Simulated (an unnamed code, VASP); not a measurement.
# One calculation of Ge, two programs

Contents of INCAR:

```
SYSTEM = Ge
  ALGO = Normal
  EDIFF = 1E-6
  EDIFFG = -0.005
  ENCUT = 600
  GGA = PE
  IBRION = 2
  ISIF = 3
  ISMEAR = 0
  LASPH = .True.
  LCHARG = .False.
  LREAL = .False.
  LWAVE = .False.
  NELM = 80
  NSW = 100
  PREC = Accurate
  SIGMA = 0.1
```

The input KPOINTS:

```
k-points
0
Gamma
  6 6 6
  0 0 0
```

File POSCAR:

```
Ge
1.0
    5.0124018495      2.8939115571      1.9886385167
   -5.0124018495      2.8939115571      1.9886385167
    0.0000000000     -5.7878231142      1.9886385167
Ge
8
Direct
    0.7144810000      0.7144810000      0.7144810000
    0.2855190000      0.2855190000      0.2855190000
    0.0269300000      0.7217670000      0.5300530000
    0.5300530000      0.0269300000      0.7217670000
    0.7217670000      0.5300530000      0.0269300000
    0.9730700000      0.2782330000      0.4699470000
    0.4699470000      0.9730700000      0.2782330000
    0.2782330000      0.4699470000      0.9730700000
```

Input for the unnamed code:

```yaml
crystal:
  lattice:
    - [5.0124018495, 2.8939115571, 1.9886385167]
    - [-5.0124018495, 2.8939115571, 1.9886385167]
    - [0.0, -5.7878231142, 1.9886385167]
  atoms:
    - { symbol: Ge, position: [0.714481, 0.714481, 0.714481] }
    - { symbol: Ge, position: [0.285519, 0.285519, 0.285519] }
    - { symbol: Ge, position: [0.02693, 0.721767, 0.530053] }
    - { symbol: Ge, position: [0.530053, 0.02693, 0.721767] }
    - { symbol: Ge, position: [0.721767, 0.530053, 0.02693] }
    - { symbol: Ge, position: [0.97307, 0.278233, 0.469947] }
    - { symbol: Ge, position: [0.469947, 0.97307, 0.278233] }
    - { symbol: Ge, position: [0.278233, 0.469947, 0.97307] }
basis:
  ecutwfc: 420
kpoints:
  mp_grid: { grid: [6, 6, 6] }
hamiltonian:
  xc: pbe
scf:
  occupations: { method: gaussian, width: 0.1 }
output:
  forces: true
  stress: true
  eigenvalues: true
  write_density: true
  write_potential: true
  elf: true
  volumetric_format: npy
relax:
  adjacent_minimum: "off"
  f_tol: 0.005
  max_steps: 80
  cell: { stress_tol: 0.05 }
```

Alike in both runs: task relaxation of cell and atoms; functional PBE; k mesh 6 × 6 × 6; occupations gaussian, width 0.1 eV; no spin polarisation.

|  | VASP | unnamed code |
| --- | --- | --- |
| version | VASP 6.6.1 | unnamed code |
| potentials or method | VASP PAW PBE potentials, release 64 (Ge_d) | scalar-relativistic, plane waves, PAW |
| plane-wave cutoff (eV) | 600 | 420 |
| valence electrons in the cell | 112 | 112 |

|  | VASP | unnamed code | unnamed code less VASP |
| --- | --- | --- | --- |
| gap on the k mesh at the Fermi level, each at its own relaxed structure (eV) | none | none | - |
| relaxed volume (Å³/atom) | 21.60 | 21.60 | +0.001 |
| relaxed length of the cell vector where the two differ most in proportion (Å) | 6.113 | 6.113 | +0.0003 |

A gap of «none» marks a metal or a gap that the smearing closes.

Cost of the runs:

|  | unnamed code | VASP |
| --- | --- | --- |
| wall time | 46 s | not given |
| run on | 2 threads | 1 core |
| processor | AMD EPYC 7R43 (Zen 3) | Intel Xeon Platinum 8259CL (Skylake/Cascade Lake) |
| launch command | `dft run input.yaml --threads 2 --pin off --max-ram 5120MiB --backend cpu --events-out ev --progress --plain --runs-dir out` | `mpirun -np 1 vasp_std > vasp.out` |

Each run was timed once on a shared host, so it is rough. The unnamed code's time covers its whole relaxation, of 4 steps. The unnamed code was a development build. These times show the scale of the cost.
